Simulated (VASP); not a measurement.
Here is a VASP 6.6.1 calculation.

INCAR

```
SYSTEM = Cl
  ALGO = Normal
  EDIFF = 1E-6
  ENCUT = 500
  GGA = PE
  GGA_COMPAT = .False.
  ISIF = 2
  ISMEAR = 0
  LASPH = .True.
  LCHARG = .True.
  LELF = .True.
  LREAL = .False.
  LVHAR = .True.
  LWAVE = .False.
  NBANDS = 22
  NELM = 120
  PREC = Accurate
  SIGMA = 0.01
```

KPOINTS

```
k-points
0
Gamma
  6 6 3
  0 0 0
```

The input POSCAR:

```
Cl
1.0
    3.1863863250     -2.2796086586      0.0000000000
    3.1863863250      2.2796086586      0.0000000000
    0.0000000000      0.0000000000      8.3180387054
Cl
4
Direct
    0.8700000000      0.1300000000      0.1000000000
    0.6300000000      0.3700000000      0.6000000000
    0.1300000000      0.8700000000      0.9000000000
    0.3700000000      0.6300000000      0.4000000000
```

Potentials or basis: VASP PAW PBE potentials, release 64 (Cl).

Launch:

```console
$ cat potpaw_PBE.64/Cl/POTCAR > POTCAR
$ mpirun -np 1 vasp_std > vasp.out
```

Predict the band gap on the k mesh.

2.39 eV (least direct gap 2.45 eV).

Estimate the largest force.

0.567 eV/Å.

Forces in eV/Å, atoms in the order of the input:
```
Cl   0.000 -0.398 -0.404
Cl   0.000  0.398 -0.404
Cl   0.000  0.398  0.404
Cl   0.000 -0.398  0.404
```

 A k mesh can miss the band edges.

Run time: the PBE single point behind this (4 atoms in its input) took 78 s on one MPI rank of Intel Xeon 8481C. The host was shared with other jobs.
